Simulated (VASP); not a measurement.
Set up this calculation in VASP 6.6.1, as the native input.

- Task: single point
- Functional: PBE
- Potentials or basis: VASP PAW PBE potentials, release 64 (Cd, Te)
- Cutoff: 500 eV
- k mesh: 8 × 8 × 8
- Occupations: gaussian, width 0.01 eV
- Spin: no spin polarisation
- Dipole correction: no
- Further INCAR settings: ALGO = Normal; EDIFF = 1e-06; NBANDS = 16

The structure of CdTe lies in POSCAR:

```
CdTe
1.0
    0.0000000000      3.2767086409      3.2767086409
    3.2767086409      0.0000000000      3.2767086409
    3.2767086409      3.2767086409      0.0000000000
Cd Te
1 1
Direct
    0.0000000000      0.0000000000      0.0000000000
    0.2500000000      0.2500000000      0.2500000000
```

The input as run:

INCAR

```
ALGO     = Normal         # electronic algorithm
EDIFF    = 1E-6           # SCF threshold, eV
ENCUT    = 500            # plane-wave cutoff, eV
GGA      = PE             # functional
GGA_COMPAT= False        
ISIF     = 2              # what is computed and relaxed
ISMEAR   = 0              # smearing method
LASPH    = True           # aspherical terms in the spheres
LCHARG   = False          # write CHGCAR
LREAL    = False          # projectors in reciprocal space
LWAVE    = False          # write WAVECAR
NBANDS   = 16             # bands
NELM     = 120            # most SCF steps
PREC     = Accurate       # precision mode
SIGMA    = 0.01           # smearing width, eV
```

KPOINTS

```
k-points
0
Gamma
  8 8 8
```

Potentials or basis: VASP PAW PBE potentials, release 64 (Cd, Te).

Run with:

```console
$ cat potpaw_PBE.64/Cd/POTCAR potpaw_PBE.64/Te/POTCAR > POTCAR
$ mpirun -np 1 vasp_std > vasp.out
```

Results of the run:

The pressure is 1.2 GPa and the band gap on the k mesh is 0.67 eV.

Caveat: semilocal functionals underestimate gaps, and a narrow one can read as zero; spin-orbit coupling is left out, which moves the levels of the heavy elements.

Wall time 20 s on 1 thread of Intel Xeon 8481C, with other jobs on the host, peak memory 0.21 GiB.
